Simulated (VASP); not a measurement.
Input of a VASP 6.6.1 run:

Contents of INCAR:

```
ALGO = Normal
EDIFF = 1E-6
ENCUT = 500
GGA = PS
GGA_COMPAT = F
ISIF = 2
ISMEAR = 0
LASPH = T
LCHARG = F
LREAL = F
LWAVE = F
NBANDS = 36
NELM = 120
PREC = Accurate
SIGMA = 0.1
```

Contents of KPOINTS:

```
k-points
0
Gamma
  6 6 6
```

POSCAR

```
InRu3
1.0
   -1.8872666391      1.8872666391      3.6597009956
    1.8872666391     -1.8872666391      3.6597009956
    1.8872666391      1.8872666391     -3.6597009956
In Ru
1 3
Direct
    0.0000000000      0.0000000000      0.0000000000
    0.7500000000      0.2500000000      0.5000000000
    0.2500000000      0.7500000000      0.5000000000
    0.5000000000      0.5000000000      0.0000000000
```

Potentials or basis: VASP PAW PBE potentials, release 64 (In_d, Ru_pv).

Launch:

```console
$ cat potpaw_PBE.64/In_d/POTCAR potpaw_PBE.64/Ru_pv/POTCAR > POTCAR
$ mpirun -np 1 vasp_std > vasp.out
```

What does it give for the band gap on the k mesh?

Zero (an odd number of electrons rules out a gap without spin polarisation).

Predict the pressure.

42.1 GPa.

Stress tensor (GPa, compression positive):
```
38.49  0.00  0.00
 0.00 38.49  0.00
 0.00  0.00 49.40
```

Caveat: the cell differs from its parent crystal (Sc replaced by In, lengths x 0.972, strained); the stress differs along the axes, from 38 to 49 GPa; the PAW data sets were made with another functional, which shifts forces and pressure a little; spin-orbit coupling is left out, which moves the levels of the heavy elements.

Cost: the PBEsol single point behind this (4 atoms in its input) took 1.8 min of wall time on one MPI rank of Intel Xeon (Emerald Rapids). The host was shared with other jobs.
